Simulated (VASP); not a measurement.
Here is a VASP 6.6.1 calculation.

INCAR

```
SYSTEM = WS2
  PREC = Accurate
  ENCUT = 500
  EDIFF = 1E-6
  ISMEAR = 1
  SIGMA = 0.1
  LREAL = .FALSE.
  LASPH = .TRUE.
  NELM = 120
  ALGO = Normal
  ISIF = 2
  LWAVE = .FALSE.
  LCHARG = .FALSE.
  GGA = PS
  NBANDS = 35
  GGA_COMPAT = .FALSE.
```

KPOINTS

```
regular mesh
0
G
  8 8 1
  0 0 0
```

POSCAR

```
WS2
1.0
    3.1618441004      0.0000000000      0.0000000000
   -1.5809220502      2.7382373153      0.0000000000
    0.0000000000      0.0000000000     23.5099077035
W S
2 4
Direct
    0.3333333333      0.6666666667      0.6373175400
    0.6666666667      0.3333333333      0.3626824600
    0.3333333333      0.6666666667      0.2968161100
    0.6666666667      0.3333333333      0.5714418300
    0.3333333333      0.6666666667      0.4285581700
    0.6666666667      0.3333333333      0.7031838900
```

Potentials or basis: VASP PAW PBE potentials, release 64 (W_sv, S).

Command:

```sh
$ cat potpaw_PBE.64/W_sv/POTCAR potpaw_PBE.64/S/POTCAR > POTCAR
$ mpirun -np 1 vasp_std > vasp.out
```

(1) What does it give for the band gap on the k mesh?

(2) What does it give for the largest force?

Results:

(1) 1.72 eV (least direct gap 2.28 eV).

(2) 0.301 eV/Å.

Caveat: there is no dipole correction, which matters where the two faces differ; the PAW data sets were made with another functional, which shifts forces and pressure a little; spin-orbit coupling is left out, which moves the levels of the heavy elements.

Cost: the PBEsol single point behind this (6 atoms in its input) needed 1.7 min of wall time on one MPI rank of Intel Xeon 8481C. The host was shared with other jobs.
